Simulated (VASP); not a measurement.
# LiF (P1) in VASP: further runs

Runs on LiF. Level: PBE. Tasks: single point.

All numbers are computed with VASP 6.6.1; they aren't measurements. Logs are shortened: lines on timing, memory, paths and dates and some standing lists are left out, and cuts for length are marked.

## 1. The cell of the first run

The typed cell holds 2 atoms: a = 2.847 Å, b = 2.847 Å, c = 2.847 Å, α = 60.00°, β = 60.00°, γ = 60.00°.

## 2. Single point, PBE

INCAR

```
SYSTEM = LiF
PREC = Accurate ; ENCUT = 750
EDIFF = 1E-6 ; ISMEAR = 0
SIGMA = 0.01 ; LREAL = .False.
LASPH = .True. ; NELM = 120
ALGO = Normal ; ISIF = 2
LWAVE = .False. ; LCHARG = .False.
GGA = PE ; NBANDS = 12
GGA_COMPAT = .False.
```

KPOINTS

```
regular mesh
0
Gamma
  2 2 2
  0 0 0
```

POSCAR

```
LiF
1.0
    0.0000000000      2.0130000000      2.0130000000
    2.0130000000      0.0000000000      2.0130000000
    2.0130000000      2.0130000000      0.0000000000
Li F
1 1
Direct
    0.0000000000      0.0000000000      0.0000000000
    0.5923831300      0.5074870100      0.4124085200
```

Potentials or basis: VASP PAW PBE potentials, release 64 (Li_sv, F).

Run with:

```bash
> cat potpaw_PBE.64/Li_sv/POTCAR potpaw_PBE.64/F/POTCAR > POTCAR
> mpirun -np 1 vasp_std > vasp.out
```

OUTCAR:

```text
SYSTEM = LiF
   PREC = Accurate
   ENCUT = 750
   EDIFF = 1E-6
   ISMEAR = 0
   LREAL = .False.
   LASPH = .True.
   NELM = 120
   ISIF = 2
   GGA = PE

 ion  position               nearest neighbor table
   1  0.000  0.000  0.000-   2 1.82   2 1.86   2 2.02   2 2.04   2 2.18   2 2.22
   2  0.592  0.507  0.412-   1 1.82   1 1.86   1 2.02   1 2.04   1 2.18   1 2.22

  LATTYP: Found a face centered cubic cell.
 ALAT       =     4.0260000000

  Lattice vectors:

 A1 = (   0.0000000000,   2.0130000000,   2.0130000000)
 A2 = (   2.0130000000,   0.0000000000,   2.0130000000)
 A3 = (   2.0130000000,   2.0130000000,   0.0000000000)

Analysis of symmetry for initial positions (statically):
=====================================================================
 Subroutine PRICEL returns:
 Original cell was already a primitive cell.

 Routine SETGRP: Setting up the symmetry group for a
 face centered cubic supercell.

 Subroutine GETGRP returns: Found  1 space group operations
 (whereof  1 operations were pure point group operations)
 out of a pool of 48 trial point group operations.

The static configuration has the point symmetry C_1 .

Analysis of symmetry for dynamics (positions and initial velocities):
=====================================================================
 Subroutine PRICEL returns:
 Original cell was already a primitive cell.

 Routine SETGRP: Setting up the symmetry group for a
 face centered cubic supercell.

 Subroutine GETGRP returns: Found  1 space group operations
 (whereof  1 operations were pure point group operations)
 out of a pool of 48 trial point group operations.

The dynamic configuration has the point symmetry C_1 .

 Subroutine INISYM returns: Found  1 space group operations
 (whereof  1 operations are pure point group operations),
 and found     1 'primitive' translations

----------------------------------------------------------------------------------------

                                     Primitive cell

  volume of cell :      16.3140

  direct lattice vectors                    reciprocal lattice vectors
     0.000000000  2.013000000  2.013000000    -0.248385494  0.248385494  0.248385494
     2.013000000  0.000000000  2.013000000     0.248385494 -0.248385494  0.248385494
     2.013000000  2.013000000  0.000000000     0.248385494  0.248385494 -0.248385494

  length of vectors
     2.846811901  2.846811901  2.846811901     0.430216296  0.430216296  0.430216296

  position of ions in fractional coordinates (direct lattice)
     0.000000000  0.000000000  0.000000000
     0.592383130  0.507487010  0.412408520

  ion indices of the primitive-cell ions
   primitive index   ion index
                 1           1
                 2           2

----------------------------------------------------------------------------------------

 KPOINTS: regular mesh

Automatic generation of k-mesh.
 Grid dimensions read from file:
 generate k-points for:    2    2    2

 Generating k-lattice:

  Cartesian coordinates                     Fractional coordinates (reciprocal lattice)
    -0.124192747  0.124192747  0.124192747     0.500000000  0.000000000  0.000000000
     0.124192747 -0.124192747  0.124192747     0.000000000  0.500000000  0.000000000
     0.124192747  0.124192747 -0.124192747     0.000000000  0.000000000  0.500000000

  Length of vectors
     0.215108148  0.215108148  0.215108148

  Shift w.r.t. Gamma in fractional coordinates (k-lattice)
     0.000000000  0.000000000  0.000000000

 Subroutine IBZKPT returns following result:
 ===========================================

 Found      8 irreducible k-points:

 Following reciprocal coordinates:
            Coordinates               Weight
  0.000000  0.000000  0.000000      1.000000
  0.500000  0.000000  0.000000      1.000000
  0.000000  0.500000  0.000000      1.000000
  0.000000  0.000000  0.500000      1.000000
  0.500000  0.500000  0.500000      1.000000
  0.500000  0.500000  0.000000      1.000000
  0.000000  0.500000  0.500000      1.000000
  0.500000  0.000000  0.500000      1.000000
   k-points           NKPTS =      8   k-points in BZ     NKDIM =      8   number of bands    NBANDS=     12
   number of dos      NEDOS =    301   number of ions     NIONS =      2
   total plane-waves  NPLWV =  21952
   dimension x,y,z NGX =    28 NGY =   28 NGZ =   28
   dimension x,y,z NGXF=    56 NGYF=   56 NGZF=   56
   ions per type =               1   1
   NGX,Y,Z   is equivalent  to a cutoff of  16.35, 16.35, 16.35 a.u.
   NGXF,Y,Z  is equivalent  to a cutoff of  32.70, 32.70, 32.70 a.u.
 SYSTEM =  LiF
   PREC   = accura    normal or accurate (medium, high low for compatibility)
   ISTART =      0    job   : 0-new  1-cont  2-samecut
   ICHARG =      2    charge: 1-file 2-atom 10-const
   ISPIN  =      1    spin polarized calculation?
   LNONCOLLINEAR =      F non collinear calculations
   LSORBIT =      F    spin-orbit coupling
   LASPH  =      T    aspherical Exc in radial PAW
   ENCUT  =  750.0 eV  55.12 Ry    7.42 a.u.   6.36  6.36  6.36*2*pi/ulx,y,z
   NELM   =    120;   NELMIN=  2; NELMDL= -5     # of ELM steps
   EDIFF  = 0.1E-05   stopping-criterion for ELM
   LREAL  =      F    real-space projection
   EDIFFG = 0.1E-04   stopping-criterion for IOM
   NSW    =      0    number of steps for IOM
   IBRION =     -1    ionic relax: 0-MD 1-quasi-New 2-CG
   NFREE  =      0    steps in history (QN), initial steepest desc. (CG)
   ISIF   =      2    stress and relaxation
   ISYM   =      2    0-nonsym 1-usesym 2-fastsym
   POTIM  = 0.5000    time-step for ionic-motion
   TEBEG  =    0.0;   TEEND  =   0.0 temperature during run
   PSTRESS=    0.0 pullay stress
   NELECT =      10.0000    total number of electrons
   NUPDOWN=      -1.0000    fix difference up-down
   EMIN   =  10.00;   EMAX   =-10.00  energy-range for DOS
   EFERMI =   0.00;   METHOD = LEGACY
   ISMEAR =     0;   SIGMA  =   0.01  broadening in eV -4-tet -1-fermi 0-gaus
   EFERMI_NEDOS =   21; number of points for ismear=-14 and -15
   IALGO  =     38    algorithm
   IMIX   =      4    mixing-type and parameters
     AMIX     =   0.40;   BMIX     =  1.00
     AMIX_MAG =   1.60;   BMIX_MAG =  1.00
  volume/ion in A,a.u.               =       8.16        55.05
  Fermi-wavevector in a.u.,A,eV,Ry     =   1.390660  2.627967 26.312798  1.933936
  Thomas-Fermi vector in A             =   2.514574
   LORBIT       =      0    0 simple, 1 ext, 2 COOP (PROOUT), +10 PAW based schemes
   GGA     = PE    functional components
   LHFCALC =     F    Hartree Fock is set to
   AEXX    =    0.0000 exact exchange contribution
   IVDW    =     0    specifies the selected vdW correction
   LEPSILON=     F    determine dielectric tensor
   LRPA    =     F    only Hartree local field effects (RPA)
 non-spin polarized calculation
 Gauss-broadening in eV      SIGMA  =   0.01
  energy-cutoff  :      750.00
  volume of cell :       16.31
 maximum number of plane-waves:       778
 NGX is ok and might be reduce to    28

 number of electron      10.0000000 magnetization

 Free energy of the ion-electron system (eV)
  ---------------------------------------------------
  ext. energy  EPLUGINS =         0.00000000
  ---------------------------------------------------
  free energy    TOTEN  =        -9.26938694 eV

  energy without entropy =       -9.26938694  energy(sigma->0) =       -9.26938694

 E-fermi :  -0.6124     XC(G=0):  -9.8916

 val. band max:       -0.7472806860   @ k =   0.0000   0.0000   0.0000
 cond. band min:       8.0842996832   @ k =   0.0000   0.0000   0.0000
 fundamental gap:      8.8315803692
 Fermi energy:        -0.6123974035

 k-point     1 :       0.0000    0.0000    0.0000
  band No.  band energies     occupation
      1     -41.9541      2.00000
      2     -20.7561      2.00000
      3      -0.8794      2.00000
      4      -0.7585      2.00000
      5      -0.7473      2.00000
      6       8.0843      0.00000
      7      21.6730      0.00000
      8      21.8256      0.00000
      9      23.1854      0.00000
     10      23.4114      0.00000
     11      24.9834      0.00000
     12      25.1212      0.00000

 k-point     2 :       0.5000    0.0000    0.0000
  band No.  band energies     occupation
      1     -41.8956      2.00000
      2     -20.3107      2.00000
      3      -3.3779      2.00000
      4      -1.1187      2.00000
      5      -1.0067      2.00000
      6       9.9828      0.00000
      7      15.6320      0.00000
      8      18.0883      0.00000
      9      18.2311      0.00000
     10      29.1932      0.00000
     11      30.0528      0.00000
     12      30.1646      0.00000

 k-point     3 :       0.0000    0.5000    0.0000
  band No.  band energies     occupation
      1     -41.8921      2.00000
      2     -20.3466      2.00000
      3      -3.3337      2.00000
      4      -1.0518      2.00000
      5      -1.0362      2.00000
      6       9.9596      0.00000
      7      15.3937      0.00000
      8      18.1843      0.00000
      9      18.8772      0.00000
     10      28.5273      0.00000
     11      29.7717      0.00000
     12      30.1483      0.00000

 k-point     4 :       0.0000    0.0000    0.5000
  band No.  band energies     occupation
      1     -41.8953      2.00000
      2     -20.3141      2.00000
      3      -3.3737      2.00000
      4      -1.1203      2.00000
      5      -1.0022      2.00000
      6       9.9807      0.00000
      7      15.6018      0.00000
      8      18.1212      0.00000
      9      18.2809      0.00000
     10      29.1524      0.00000
     11      30.0066      0.00000
     12      30.1476      0.00000

 k-point     5 :       0.5000    0.5000    0.5000
  band No.  band energies     occupation
      1     -41.8922      2.00000
      2     -20.3462      2.00000
      3      -3.3342      2.00000
      4      -1.0569      2.00000
      5      -1.0316      2.00000
      6       9.9599      0.00000
      7      15.3958      0.00000
      8      18.1838      0.00000
      9      18.8700      0.00000
     10      28.5336      0.00000
     11      29.7901      0.00000
     12      30.1333      0.00000

 k-point     6 :       0.5000    0.5000    0.0000
  band No.  band energies     occupation
      1     -41.8767      2.00000
      2     -20.0876      2.00000
      3      -3.7909      2.00000
      4      -1.8079      2.00000
      5      -1.7790      2.00000
      6      13.5700      0.00000
      7      15.3251      0.00000
      8      16.4529      0.00000
      9      19.6322      0.00000
     10      20.2333      0.00000
     11      32.2492      0.00000
     12      37.1057      0.00000

 k-point     7 :       0.0000    0.5000    0.5000
  band No.  band energies     occupation
      1     -41.8775      2.00000
      2     -20.0789      2.00000
      3      -3.8071      2.00000
      4      -1.8147      2.00000
      5      -1.7703      2.00000
      6      13.6676      0.00000
      7      15.2011      0.00000
      8      16.1217      0.00000
      9      19.7634      0.00000
     10      20.6285      0.00000
     11      32.0058      0.00000
     12      36.9605      0.00000

 k-point     8 :       0.5000    0.0000    0.5000
  band No.  band energies     occupation
      1     -41.8791      2.00000
      2     -20.0604      2.00000
      3      -3.8362      2.00000
      4      -1.8947      2.00000
      5      -1.6994      2.00000
      6      13.9788      0.00000
      7      14.6247      0.00000
      8      16.0588      0.00000
      9      19.5826      0.00000
     10      21.4481      0.00000
     11      31.6253      0.00000
     12      36.5881      0.00000

------------------------ aborting loop because EDIFF is reached ----------------------------------------

  FORCE on cell =-STRESS in cart. coord.  units (eV):
  Direction    XX          YY          ZZ          XY          YZ          ZX
  --------------------------------------------------------------------------------------
  -------------------------------------------------------------------------------------
  Total        1.0061372      0.6081332      1.2539355      0.0010229     -0.0020047      0.0519547
  in kB       98.8112625     59.7238745    123.1471720      0.1004564     -0.1968756      5.1023968
  external PRESSURE =      93.8941030 kB  Pullay stress =       0.0000000 kB

 VOLUME and BASIS-vectors are now :
 -----------------------------------------------------------------------------
  energy-cutoff  :      750.00
  volume of cell :       16.31
      direct lattice vectors                 reciprocal lattice vectors
     0.000000000  2.013000000  2.013000000    -0.248385494  0.248385494  0.248385494
     2.013000000  0.000000000  2.013000000     0.248385494 -0.248385494  0.248385494
     2.013000000  2.013000000  0.000000000     0.248385494  0.248385494 -0.248385494

 POSITION                                       TOTAL-FORCE (eV/Angst)
 -----------------------------------------------------------------------------------
      0.00000      0.00000      0.00000        -0.197960      0.005348      0.328915
      1.85175      2.02265      2.21404         0.197960     -0.005348     -0.328915
 -----------------------------------------------------------------------------------
    total drift:                                0.000228      0.000074     -0.000234

  FREE ENERGIE OF THE ION-ELECTRON SYSTEM (eV)
  ---------------------------------------------------
  free  energy   TOTEN  =        -9.2693869447 eV

  energy  without entropy=       -9.2693869447  energy(sigma->0) =       -9.26938694
```

Run time: 3.3 s. Hardware: 1 thread of AMD EPYC 7R13 (Zen 3), shared host; peak memory 0.11 GiB.

What came out:

```yaml
Free_energy: -9.2694 eV
Pressure: 9.4 GPa
Largest_force: 0.384 eV/Å
Band_gap_on_the_k_mesh: 8.83 eV
```

Forces on the atoms (eV/Å):
```
Li  -0.198  0.005  0.329
F    0.198 -0.005 -0.329
```

Levels at points of the mesh, in eV from the valence-band top:
| k point | band 2 | band 3 | band 4 | band 5 | band 6 | band 7 | band 8 | band 9 |
| --- | --- | --- | --- | --- | --- | --- | --- | --- |
| (0.00, 0.00, 0.00) | -20.01 | -0.13 | -0.01 | 0.00 | 8.83 | 22.42 | 22.57 | 23.93 |
| (0.50, 0.00, 0.00) | -19.56 | -2.63 | -0.37 | -0.26 | 10.73 | 16.38 | 18.84 | 18.98 |
| (0.00, 0.50, 0.00) | -19.60 | -2.59 | -0.30 | -0.29 | 10.71 | 16.14 | 18.93 | 19.62 |
| (0.00, 0.00, 0.50) | -19.57 | -2.63 | -0.37 | -0.25 | 10.73 | 16.35 | 18.87 | 19.03 |
| (0.50, 0.50, 0.50) | -19.60 | -2.59 | -0.31 | -0.28 | 10.71 | 16.14 | 18.93 | 19.62 |
| (0.50, 0.50, 0.00) | -19.34 | -3.04 | -1.06 | -1.03 | 14.32 | 16.07 | 17.20 | 20.38 |
| (0.00, 0.50, 0.50) | -19.33 | -3.06 | -1.07 | -1.02 | 14.41 | 15.95 | 16.87 | 20.51 |
| (0.50, 0.00, 0.50) | -19.31 | -3.09 | -1.15 | -0.95 | 14.73 | 15.37 | 16.81 | 20.33 |

Caveat: the k points lie up to 1.35 Å⁻¹ apart.

(Continued in part 2 of 2.)
